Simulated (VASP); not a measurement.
Wanted: the native input for a VASP 6.6.1 run.

```yaml
Task: relaxation of cell and atoms
Functional: B3LYP
Potentials_or_basis: VASP PAW PBE potentials, release 64 (Fe, Al)
Cutoff: 600 eV
k_mesh: 5 × 5 × 5
Occupations: fermi-dirac, width 0.05 eV
Spin: collinear spin, ferromagnetic start
Starting_moments: "[3.0, 0.0] μB"
Dipole_correction: no
Grid_for_exact_exchange_PRECFOCK: Normal
Further_INCAR_settings: ALGO = Normal; EDIFF = 1e-06; IBRION = 2; EDIFFG = -0.01; NSW = 60; ISIF = 3
Share_of_exact_exchange: 0.2
```

The system is AlFe.

```xyz
2
Lattice="2.9100 0.0000 0.0000 0.0000 2.9100 0.0000 0.0000 0.0000 2.9100" Properties=species:S:1:pos:R:3 pbc="T T T"
Fe    1.4550    1.4550    1.4550
Al    0.0000    0.0000    0.0000
```

These files were run (other wordings do the same):

POSCAR

```
AlFe
1.0
    2.9100000000      0.0000000000      0.0000000000
    0.0000000000      2.9100000000      0.0000000000
    0.0000000000      0.0000000000      2.9100000000
Fe Al
1 1
Direct
    0.5000000000      0.5000000000      0.5000000000
    0.0000000000      0.0000000000      0.0000000000
```

INCAR.step1

```
PREC = Accurate
ENCUT = 600
EDIFF = 1E-5
ISMEAR = -1
SIGMA = 0.05
LREAL = False
LASPH = True
NELM = 150
ALGO = Normal
LWAVE = True
LCHARG = False
ISPIN = 2
MAGMOM = 3 0
LORBIT = 11
LMAXMIX = 4
GGA = PE
NBANDS = 16
```

INCAR.step2

```
PREC = Accurate
ENCUT = 600
EDIFF = 1E-6
ISMEAR = -1
SIGMA = 0.05
LREAL = False
LASPH = True
NELM = 150
ALGO = Normal
ISIF = 3
LWAVE = False
LCHARG = False
ISPIN = 2
MAGMOM = 3 0
LORBIT = 11
LMAXMIX = 4
GGA = B3
LHFCALC = True
AEXX = 0.2
AGGAX = 0.72
AGGAC = 0.81
ALDAC = 0.19
PRECFOCK = Normal
IBRION = 2
NSW = 60
EDIFFG = -0.01
ISTART = 1
```

KPOINTS

```
regular mesh
0
Gamma
  5 5 5
```

Potentials or basis: VASP PAW PBE potentials, release 64 (Fe, Al).

Command:

```sh
$ cat potpaw_PBE.64/Fe/POTCAR potpaw_PBE.64/Al/POTCAR > POTCAR
$ cp INCAR.step1 INCAR
$ mpirun -np 1 vasp_std > vasp.out
$ cp INCAR.step2 INCAR
$ mpirun -np 1 vasp_std > vasp.out
```

Results of the run:

- Relaxed volume: 11.77 Å³/atom
- Relaxed cell: a = 2.866 Å, b = 2.866 Å, c = 2.866 Å, α = 90.00°, β = 90.00°, γ = 90.00°
- Space group after relaxing (to 0.1 Å): Pm-3m (No. 221)
- Energy gained by relaxing: 13.5 meV/atom
- Ionic steps: 6
- Pressure after relaxing: 0.1 GPa
- Net moment: 0.87 μB per cell
- Site moments: Fe +1.00; Al -0.06 μB
- Valence electrons inside the program's atomic spheres: Fe 7.54; Al 0.89

Caveat: the k points lie up to 0.44 Å⁻¹ apart in the final cell; the PAW data sets were made with another functional, which shifts forces and pressure a little.

It took 90 min on 1 thread of Intel Xeon 8259CL, with other jobs on the host, peak memory 0.17 GiB.
